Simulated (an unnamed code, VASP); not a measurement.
**One calculation of Si4Ni2Cl, two programs**

```
CELL_PARAMETERS angstrom
3.80500 0.00000 0.00000
-1.90250 3.29523 0.00000
0.00000 0.00000 21.95772
ATOMIC_POSITIONS crystal
Si 0.00000 0.00000 0.18217
Si 0.33333 0.66667 0.25291
Si 0.66667 0.33333 0.32392
Si 0.00000 0.00000 0.38974
Ni 0.66667 0.33333 0.21754
Ni 0.33333 0.66667 0.35796
Cl 0.00000 0.33333 0.53092
```

Alike in both runs: task single point; functional PBE; dispersion D3(BJ); k mesh 9 × 9 × 1; occupations gaussian, width 0.1 eV; no spin polarisation.

```csv
,VASP,unnamed code
version,VASP 6.6.1,unnamed code
potentials or method,"VASP PAW PBE potentials, release 64 (Si, Ni, Cl)","scalar-relativistic, plane waves, PAW"
plane-wave cutoff (eV),520,420
valence electrons in the cell,43,59
```

```tsv
	VASP	unnamed code	unnamed code less VASP
gap on the k mesh at the Fermi level (eV)	none	none	-
rms of the force components (eV/Å)	0.402	0.403	+0.0006
work function, face that differs most (eV)	4.48	4.47	-0.010
```

A gap of «none» marks a metal or a gap that the smearing closes. VASP's potentials hold 43 valence electrons a cell and the unnamed code's 59, so a difference there can come from the potentials and not from the codes.

Run times:

|  | VASP | unnamed code |
| --- | --- | --- |
| wall time | not given | 45 s |
| run on | 1 core | 1 thread |
| processor | Intel Xeon 6975P-C (Granite Rapids) | Intel Xeon Platinum 8488C (Sapphire Rapids) |
| launch command | `mpirun -np 1 vasp_std > vasp.out` | `dft run input.yaml --threads 1 --pin off --max-ram 3072MiB --backend cpu --events-out ev --progress --plain --runs-dir out` |

Each time is that of a single run on a shared host, so it is rough. A run may also have computed things that aren't shown. The unnamed code was a development build. These times show the scale of the cost.
